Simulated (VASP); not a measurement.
Write the native input for VASP 6.6.1 that does the following.

```
Task                   : relaxation of cell and atoms
Functional             : r2SCAN
Potentials or basis    : VASP PAW PBE potentials, release 64 (C_h)
Cutoff                 : 1430 eV
k mesh                 : 8 × 8 × 3
Occupations            : fermi-dirac, width 0.05 eV
Spin                   : no spin polarisation
Dipole correction      : no
Further INCAR settings : ALGO = Normal; EDIFF = 1e-07; IBRION = 2; EDIFFG = -0.01; NSW = 80; ISIF = 3
```

The system is C.

```
C
1.0
     2.46400    0.00000    0.00000
    -1.23200    2.13389    0.00000
     0.00000    0.00000    6.71100
C
4
Cartesian
  0.0000 0.0000 1.6778
  0.0000 0.0000 5.0333
  0.0000 1.4226 1.6778
  1.2320 0.7113 5.0333
```

These files were run (other wordings do the same):

POSCAR

```
C
1.0
    2.4640014744      0.0000000000      0.0000000000
   -1.2320007372      2.1338878718      0.0000000000
    0.0000000000      0.0000000000      6.7110000000
C
4
Direct
    0.0000000000      0.0000000000      0.2500000000
    0.0000000000      0.0000000000      0.7500000000
    0.3333333333      0.6666666667      0.2500000000
    0.6666666667      0.3333333333      0.7500000000
```

INCAR.step1

```
PREC = Accurate
ENCUT = 1430
ISMEAR = -1
SIGMA = 0.05
LREAL = False
LASPH = True
NELM = 120
GGA = PE
ALGO = Normal
EDIFF = 1E-5
LWAVE = True
LCHARG = False
GGA_COMPAT = False
IBRION = 2
ISIF = 3
EDIFFG = -0.005
NELMIN = 4
NSW = 100
```

INCAR.step2

```
PREC = Accurate
ENCUT = 1430
EDIFF = 1E-7
ISMEAR = -1
SIGMA = 0.05
LREAL = False
LASPH = True
NELM = 120
ALGO = Normal
ISIF = 3
LWAVE = False
LCHARG = False
METAGGA = R2SCAN
LMIXTAU = True
IBRION = 2
NSW = 80
EDIFFG = -0.01
ISTART = 1
GGA_COMPAT = False
NELMIN = 4
```

KPOINTS

```
regular mesh
0
Gamma
  8 8 3
```

Potentials or basis: VASP PAW PBE potentials, release 64 (C_h).

Launch:

```sh
$ cat potpaw_PBE.64/C_h/POTCAR > POTCAR
$ cp INCAR.step1 INCAR
$ mpirun -np 1 vasp_std > vasp.out
$ cp INCAR.step2 INCAR
$ mpirun -np 1 vasp_std > vasp.out
```

It gave:

| Property | Result |
| --- | --- |
| Relaxed volume | 9.11 Å³/atom |
| Relaxed cell | a = 2.454 Å, b = 2.454 Å, c = 6.988 Å, α = 90.00°, β = 90.00°, γ = 120.00° |
| Space group after relaxing (to 0.1 Å) | P6_3/mmc (No. 194) |
| Energy gained by relaxing | 2.4 meV/atom |
| Ionic steps | 9 |
| Pressure after relaxing | 0.0 GPa |

Caveat: the PAW data sets were made with another functional, which shifts forces and pressure a little.

Wall time 12 min on 1 thread of Intel(R) Xeon(R) 6975P-C (Granite Rapids) (shared host), peak memory 0.29 GiB.
